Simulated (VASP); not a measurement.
**SiH24C40: single point with LDA**

System: SiH24C40, a slab with vacuum.

```
CELL_PARAMETERS angstrom
5.04874 0.00000 0.00000
0.00000 10.09749 0.00000
0.00000 0.00000 18.19556
ATOMIC_POSITIONS crystal
H 0.42779 0.00000 0.05496
H 0.07221 0.00000 0.05496
H 0.92779 0.00000 0.05496
H 0.57221 0.00000 0.05496
H 0.42779 0.25000 0.05496
H 0.07221 0.25000 0.05496
H 0.92779 0.25000 0.05496
H 0.57221 0.25000 0.05496
H 0.42779 0.50000 0.05496
H 0.07221 0.50000 0.05496
H 0.92779 0.50000 0.05496
H 0.57221 0.50000 0.05496
H 0.42779 0.75000 0.05496
H 0.07221 0.75000 0.05496
H 0.92779 0.75000 0.05496
H 0.57221 0.75000 0.05496
H 0.24920 0.24801 0.33639
H 0.75067 0.25233 0.33529
H 0.24949 0.50127 0.33588
H 0.74941 0.50064 0.33546
H 0.24865 0.74616 0.33640
H 0.74993 0.74467 0.33574
H 0.25108 0.00334 0.33723
H 0.94325 0.86587 0.37389
C 0.25000 0.00000 0.08984
C 0.75000 0.00000 0.08984
C 0.25000 0.25000 0.08984
C 0.75000 0.25000 0.08984
C 0.25000 0.50000 0.08984
C 0.75000 0.50000 0.08984
C 0.25000 0.75000 0.08984
C 0.75000 0.75000 0.08984
C 0.25000 0.12500 0.13889
C 0.75000 0.12500 0.13889
C 0.25000 0.37500 0.13889
C 0.75000 0.37500 0.13889
C 0.25000 0.62500 0.13889
C 0.75000 0.62500 0.13889
C 0.25000 0.87500 0.13889
C 0.75000 0.87500 0.13889
C 0.99980 0.12517 0.18338
C 0.50081 0.12460 0.18401
C 0.00053 0.37509 0.19075
C 0.49954 0.37491 0.19077
C 0.00000 0.62481 0.18335
C 0.49949 0.62461 0.18324
C 0.99948 0.87500 0.19131
C 0.50073 0.87453 0.19165
C 0.00032 0.00928 0.23621
C 0.50170 0.00808 0.23805
C 0.00013 0.24206 0.23601
C 0.50010 0.24174 0.23616
C 0.99984 0.50801 0.23599
C 0.49933 0.50782 0.23593
C 0.99900 0.74061 0.23663
C 0.49967 0.74016 0.23638
C 0.24999 0.04603 0.28023
C 0.75356 0.04599 0.28306
C 0.25009 0.20631 0.28031
C 0.75025 0.20782 0.27972
C 0.24956 0.54389 0.28000
C 0.74930 0.54334 0.27958
C 0.24951 0.70429 0.28035
C 0.74834 0.70256 0.28014
Si 0.84492 0.00767 0.38317
```

```
Program             : VASP 6.6.1
Task                : single point
Functional          : LDA
Potentials or basis : VASP PAW LDA potentials, release 64 (H, C, Si)
Cutoff              : 520 eV
k mesh              : 2 × 1 × 1
Occupations         : fermi-dirac, width 0.02 eV
Spin                : no spin polarisation
```

```json
{
  "Largest force": "9.030 eV/Å",
  "Band gap on the k mesh": "0.14 eV (least direct gap 0.41 eV)"
}
```

Forces in eV/Å, atoms in the order of the input:
```
H   -9.013 -0.042  0.059
H    9.015 -0.044  0.059
H   -9.020 -0.048  0.062
H    9.022 -0.042  0.056
H   -9.027  0.045  0.058
H    9.026  0.025  0.074
H   -9.030  0.032  0.071
H    9.028  0.044  0.060
H   -9.027 -0.044  0.061
H    9.028 -0.049  0.063
H   -9.026 -0.050  0.063
H    9.024 -0.046  0.062
H   -9.017  0.051  0.063
H    9.019  0.056  0.069
H   -9.027  0.050  0.062
H    9.027  0.048  0.061
H    0.014  0.031  0.047
H   -0.002  0.033  0.050
H    0.003 -0.020  0.044
H   -0.001 -0.021  0.045
H    0.012  0.018  0.036
H   -0.047 -0.038  0.123
H   -0.013 -0.018  0.051
H    0.098 -0.013  0.007
C    0.012 -0.142  1.471
C   -0.028 -0.156  1.452
C    0.062  0.135  1.420
C   -0.051  0.161  1.407
C   -0.007 -0.143  1.351
C    0.001 -0.145  1.369
C    0.011  0.157  1.452
C   -0.009  0.134  1.419
C    0.112 -0.120 -3.246
C   -0.024 -0.102 -3.242
C   -0.002 -0.011  0.001
C    0.006 -0.011  0.055
C   -0.055 -0.024 -3.456
C   -0.023 -0.033 -3.418
C    0.027  0.070  0.344
C   -0.002  0.021  0.313
C    0.052  0.021 -0.029
C   -0.053  0.006 -0.010
C   -0.042 -0.002  0.000
C    0.015 -0.004  0.000
C   -0.017  0.020 -0.003
C    0.026 -0.008  0.006
C   -0.004 -0.051  0.012
C   -0.025 -0.028  0.016
C   -0.054 -0.012 -0.022
C    0.125  0.013 -0.043
C    0.047  0.042 -0.008
C   -0.036  0.055  0.004
C    0.011 -0.017 -0.005
C   -0.008 -0.025  0.012
C    0.042  0.078 -0.016
C   -0.055  0.091  0.027
C   -0.033  0.063 -0.017
C    0.008 -0.098 -0.149
C    0.002 -0.016 -0.065
C    0.025 -0.015  0.017
C   -0.001 -0.003  0.034
C    0.006 -0.025  0.126
C    0.008 -0.046  0.002
C    0.052  0.030 -0.134
Si  -0.185  0.177  0.148
```

Levels at points of the mesh, in eV from the valence-band top:
```
           k point  band 90  band 91  band 92  band 93  band 94  band 95  band 96  band 97  band 98  band 99
(0.00, 0.00, 0.00)    -1.27    -0.46    -0.22    -0.04     0.00     0.41     2.22     2.78     3.08     3.09
(0.50, 0.00, 0.00)    -2.32    -2.32    -2.17    -2.15    -1.35     0.14     3.32     3.42     3.49     3.53
```

Wall time 19 min on 1 thread of Oxide Virtual Turin-like Processor, on a shared host, peak memory 0.7 GiB.

Caveat: the k points lie up to 0.62 Å⁻¹ apart; there is no dipole correction, which matters where the two faces differ.
